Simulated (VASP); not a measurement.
# GdN (P1) in VASP: single point with PBE

Aim: the single point of GdN with PBE.

All numbers are computed with VASP 6.6.1; they aren't measurements. Logs are shortened: lines on timing, memory, paths and dates and some standing lists are left out, and cuts for length are marked.

## (1) The cell of the first run

The typed cell holds 4 atoms: a = 3.569 Å, b = 3.572 Å, c = 5.022 Å, α = 89.91°, β = 89.91°, γ = 89.97°.

## (2) Single point, PBE, non-collinear spin, typed start, spin-orbit coupling

INCAR reads:

```
PREC = Accurate ; ENCUT = 520
EDIFF = 1E-7 ; ISMEAR = 0
SIGMA = 0.1323 ; LREAL = F
LASPH = T ; NELM = 150
ALGO = Normal ; ISIF = 2
LWAVE = F ; LCHARG = T
MAGMOM = -4.949 0.006 4.951 -4.949 0.006 4.951 0 0 0 0 0 0 ; LORBIT = 11
LSORBIT = T ; GGA_COMPAT = F
LORBMOM = T ; LMAXMIX = 6
GGA = PE ; LVHAR = T
NBANDS = 60 ; KPAR = 4
```

KPOINTS reads:

```
Automatic mesh
0
Gamma
  5 5 4
  0.5 0.5 0
```

POSCAR reads:

```
GdN
1.0
   -2.5230650000      0.0028310000      2.5242720000
    2.5249010000      0.0029190000      2.5261070000
    0.0000880000      5.0224600000      0.0057500000
Gd N
2 2
Direct
    0.0018890000      0.9936370000      0.0003870000
    0.5009190000      0.5049870000      0.5064160000
    0.0092270000      0.0069610000      0.5017370000
    0.5134080000      0.4984590000      0.9867010000
```

Potentials or basis: VASP PAW PBE potentials, release 64 (Gd, N).

Run with:

```console
$ cat potpaw_PBE.64/Gd/POTCAR potpaw_PBE.64/N/POTCAR > POTCAR
$ mpirun -np 4 vasp_ncl > vasp.out
```

OUTCAR:

```text
PREC = Accurate
   ENCUT = 520
   EDIFF = 1E-7
   ISMEAR = 0
   LREAL = F
   LASPH = T
   NELM = 150
   ISIF = 2
   LORBIT = 11
   LSORBIT = T
   GGA = PE

 ion  position               nearest neighbor table
   1  0.002  0.994  0.000-   4 2.49   3 2.50   4 2.51   3 2.52   4 2.54   4 2.57   2 3.52   2 3.53
                             2 3.55
   2  0.501  0.505  0.506-   4 2.41   3 2.50   3 2.51   3 2.54   3 2.55   4 2.61   1 3.52   1 3.53
                             1 3.55
   3  0.009  0.007  0.502-   2 2.50   1 2.50   2 2.51   1 2.52   2 2.54   2 2.55
   4  0.513  0.498  0.987-   2 2.41   1 2.49   1 2.51   1 2.54   1 2.57   2 2.61

  LATTYP: Found a triclinic cell.
 ALAT       =     5.0224632922
 B/A-ratio  =     0.7111258152
 C/A-ratio  =     0.7106089655
 COS(alpha) =     0.0004785482
 COS(beta)  =     0.0015905599
 COS(gamma) =     0.0016393948

  Lattice vectors:

 A1 = (  -0.0000880000,  -5.0224600000,  -0.0057500000)
 A2 = (  -2.5249010000,  -0.0029190000,  -2.5261070000)
 A3 = (   2.5230650000,  -0.0028310000,  -2.5242720000)

Analysis of symmetry for initial positions (statically):
=====================================================================
 Subroutine PRICEL returns:
 Original cell was already a primitive cell.

 Routine SETGRP: Setting up the symmetry group for a
 triclinic supercell.

 Subroutine GETGRP returns: Found  1 space group operations
 (whereof  1 operations were pure point group operations)
 out of a pool of  2 trial point group operations.

The static configuration has the point symmetry C_1 .

Analysis of symmetry for dynamics (positions and initial velocities):
=====================================================================
 Subroutine PRICEL returns:
 Original cell was already a primitive cell.

 Routine SETGRP: Setting up the symmetry group for a
 triclinic supercell.

 Subroutine GETGRP returns: Found  1 space group operations
 (whereof  1 operations were pure point group operations)
 out of a pool of  2 trial point group operations.

The dynamic configuration has the point symmetry C_1 .

Analysis of structural, dynamic, and magnetic symmetry:
=====================================================================
 Subroutine PRICEL returns:
 Original cell was already a primitive cell.

 Routine SETGRP: Setting up the symmetry group for a
 triclinic supercell.

 Subroutine GETGRP returns: Found  1 space group operations
 (whereof  1 operations were pure point group operations)
 out of a pool of  2 trial point group operations.

The overall configuration has the point symmetry C_1 .

 Subroutine INISYM returns: Found  1 space group operations
 (whereof  1 operations are pure point group operations),
 and found     1 'primitive' translations

----------------------------------------------------------------------------------------

                                     Primitive cell

  volume of cell :      64.0216

  direct lattice vectors                    reciprocal lattice vectors
    -2.523065000  0.002831000  2.524272000    -0.198171591 -0.000223298  0.198077239
     2.524901000  0.002919000  2.526107000     0.198027644 -0.000230075  0.197933213
     0.000088000  5.022460000  0.005750000    -0.000003389  0.199105877 -0.000226686

  length of vectors
     3.569007444  3.571603303  5.022463292     0.280190331  0.279986710  0.199106006

  position of ions in fractional coordinates (direct lattice)
     0.001889000  0.993637000  0.000387000
     0.500919000  0.504987000  0.506416000
     0.009227000  0.006961000  0.501737000
     0.513408000  0.498459000  0.986701000

  ion indices of the primitive-cell ions
   primitive index   ion index
                 1           1
                 2           2
                 3           3
                 4           4

[... 124 lines left out ...]

 E-fermi :   3.7659     XC(G=0): -11.4088

 val. band max:        3.7578885436   @ k =   0.5000   0.5000  -0.0000
 cond. band min:       4.0990498017   @ k =   0.5000   0.5000  -0.0000
 fundamental gap:      0.3411612582
 Fermi energy:         3.7659118094

 k-point     1 :       0.1000    0.1000    0.0000
  band No.  band energies     occupation
      1     -40.1295      1.00000
      2     -40.0261      1.00000
      3     -37.0413      1.00000
      4     -36.9111      1.00000
      5     -19.8799      1.00000
      6     -19.5170      1.00000
[... 1453 lines left out ...]
     57       5.7757      0.00000
     58       5.7963      0.00000

 [... further k-points ...]

 [bands above 58 left out]

------------------------ aborting loop because EDIFF is reached ----------------------------------------

  FORCE on cell =-STRESS in cart. coord.  units (eV):
  Direction    XX          YY          ZZ          XY          YZ          ZX
  --------------------------------------------------------------------------------------
  -------------------------------------------------------------------------------------
  Total       -1.9812841     -1.3824348     -1.9666729      0.0235068     -0.0630026     -0.0412149
  in kB      -49.5828036    -34.5962474    -49.2171505      0.5882712     -1.5766766     -1.0314275
  external PRESSURE =     -44.4654005 kB  Pullay stress =       0.0000000 kB

 VOLUME and BASIS-vectors are now :
 -----------------------------------------------------------------------------
  energy-cutoff  :      520.00
  volume of cell :       64.02
      direct lattice vectors                 reciprocal lattice vectors
    -2.523065000  0.002831000  2.524272000    -0.198171591 -0.000223298  0.198077239
     2.524901000  0.002919000  2.526107000     0.198027644 -0.000230075  0.197933213
     0.000088000  5.022460000  0.005750000    -0.000003389  0.199105877 -0.000226686

 POSITION                                       TOTAL-FORCE (eV/Angst)
 -----------------------------------------------------------------------------------
      2.50407      0.00485      2.51480         0.130966      0.052994      0.116377
      0.01124      2.54635      2.54302        -0.143231     -0.126615     -0.090143
     -0.00566      2.52000      0.04376        -0.059056     -0.156609     -0.046894
     -0.03672      4.95857      2.56082         0.071321      0.230229      0.020660
 -----------------------------------------------------------------------------------
    total drift:                                0.000247      0.000003      0.000160

  FREE ENERGIE OF THE ION-ELECTRON SYSTEM (eV)
  ---------------------------------------------------
  free  energy   TOTEN  =       -47.6225658867 eV

  energy  without entropy=      -47.6201120277  energy(sigma->0) =      -47.62133896

 orbital moment (x)

 # of ion     p       d       f       tot
 ------------------------------------------------
  1         0.007   0.003  -0.021  -0.010
  2         0.008   0.004  -0.021  -0.009
  3        -0.000   0.000   0.000  -0.000
  4        -0.000   0.000   0.000  -0.000
 ------------------------------------------------
            0.014   0.007  -0.041  -0.020

 orbital moment (y)

 # of ion     p       d       f       tot
 ------------------------------------------------
  1         0.000  -0.000  -0.000  -0.000
  2        -0.000  -0.000  -0.000  -0.000
  3         0.000   0.000   0.000   0.000
  4         0.000   0.000   0.000   0.000
 ------------------------------------------------
            0.000  -0.000  -0.000   0.000

 orbital moment (z)

 # of ion     p       d       f       tot
 ------------------------------------------------
  1        -0.008  -0.003   0.021   0.010
  2        -0.008  -0.004   0.021   0.009
  3         0.001   0.000   0.000   0.001
  4         0.001   0.000   0.000   0.001
 ------------------------------------------------
           -0.014  -0.007   0.041   0.020

 Spin-Orbit-Coupling matrix elements

 Ion:    1  E_soc:     -1.2220274
 l=   1
     0.0000000    -0.1602019    -0.1601938
    -0.1602019     0.0000000    -0.1602104
    -0.1601938    -0.1602104     0.0000000
 l=   2
     0.0000000    -0.0002412     0.0000000    -0.0002480    -0.0012618
    -0.0002412     0.0000000    -0.0009506    -0.0002485    -0.0003171
     0.0000000    -0.0009506     0.0000000    -0.0009837     0.0000000
    -0.0002480    -0.0002485    -0.0009837     0.0000000    -0.0003267
    -0.0012618    -0.0003171     0.0000000    -0.0003267     0.0000000
 l=   3
     0.0000000    -0.0065685     0.0000000     0.0000000     0.0000000    -0.0034912    -0.0207108
    -0.0065685     0.0000000    -0.0109468     0.0000000    -0.0058845    -0.0090726    -0.0034553
     0.0000000    -0.0109468     0.0000000    -0.0142531    -0.0022705    -0.0058939     0.0000000
     0.0000000     0.0000000    -0.0142531     0.0000000    -0.0259180     0.0000000     0.0000000
[... 49 lines left out ...]
 l=   2
     0.0000000     0.0000000     0.0000000     0.0000000     0.0000000
     0.0000000     0.0000000     0.0000000     0.0000000     0.0000000
     0.0000000     0.0000000     0.0000000     0.0000000     0.0000000
     0.0000000     0.0000000     0.0000000     0.0000000     0.0000000
     0.0000000     0.0000000     0.0000000     0.0000000     0.0000000
 l=   3
     0.0000000     0.0000000     0.0000000     0.0000000     0.0000000     0.0000000     0.0000000
     0.0000000     0.0000000     0.0000000     0.0000000     0.0000000     0.0000000     0.0000000
     0.0000000     0.0000000     0.0000000     0.0000000     0.0000000     0.0000000     0.0000000
     0.0000000     0.0000000     0.0000000     0.0000000     0.0000000     0.0000000     0.0000000
     0.0000000     0.0000000     0.0000000     0.0000000     0.0000000     0.0000000     0.0000000
     0.0000000     0.0000000     0.0000000     0.0000000     0.0000000     0.0000000     0.0000000
     0.0000000     0.0000000     0.0000000     0.0000000     0.0000000     0.0000000     0.0000000

 total charge

# of ion       s       p       d       f       tot
--------------------------------------------------
    1        2.032   5.677   0.514   7.000  15.222
    2        2.032   5.677   0.518   7.000  15.228
    3        1.249   2.365   0.000   0.000   3.614
    4        1.249   2.368   0.000   0.000   3.617
--------------------------------------------------
tot          6.562  16.087   1.032  14.000  37.681

 magnetization (x)

# of ion       s       p       d       f       tot
--------------------------------------------------
    1        0.004   0.054  -0.057  -4.746  -4.745
    2        0.004   0.055  -0.057  -4.786  -4.784
    3        0.005   0.054   0.000   0.000   0.059
    4        0.005   0.053   0.000   0.000   0.058
--------------------------------------------------
tot          0.017   0.216  -0.113  -9.532  -9.412

 magnetization (y)

# of ion       s       p       d       f       tot
--------------------------------------------------
    1        0.000   0.000  -0.000  -0.004  -0.004
    2       -0.000  -0.000   0.000   0.009   0.009
    3       -0.000  -0.000   0.000   0.000  -0.000
    4        0.000  -0.000   0.000   0.000  -0.000
--------------------------------------------------
tot         -0.000  -0.000   0.000   0.005   0.005

 magnetization (z)

# of ion       s       p       d       f       tot
--------------------------------------------------
    1       -0.004  -0.055   0.057   4.824   4.823
    2       -0.004  -0.055   0.057   4.784   4.783
    3       -0.005  -0.055   0.000   0.000  -0.059
    4       -0.005  -0.054   0.000   0.000  -0.059
--------------------------------------------------
tot         -0.017  -0.218   0.114   9.608   9.488
```

Run time: 34 min. Hardware: 4 MPI ranks of Intel Xeon Platinum 8259CL at 2.50GHz (Skylake/Cascade Lake), shared host; peak memory 0.74 GiB.

What came out:

```yaml
Free_energy: -47.6226 eV
Pressure: -4.4 GPa
Largest_force: 0.242 eV/Å
Net_moment: 13.91 μB per cell
Valence_electrons_inside_the_program's_atomic_spheres: Gd 15.22, 15.23; N 3.61, 3.62
```

Forces in eV/Å, atoms in the order of the input:
```
Gd   0.131  0.053  0.116
Gd  -0.143 -0.127 -0.090
N   -0.059 -0.157 -0.047
N    0.071  0.230  0.021
```

Moments on the atoms (μB; x, y, z):
```
Gd  -4.75  0.00  4.82
Gd  -4.78  0.01  4.78
N    0.06  0.00 -0.06
N    0.06  0.00 -0.06
```

Caveat: the cell stands under tension; semilocal functionals describe open f shells poorly, which spoils levels, moments and volumes.
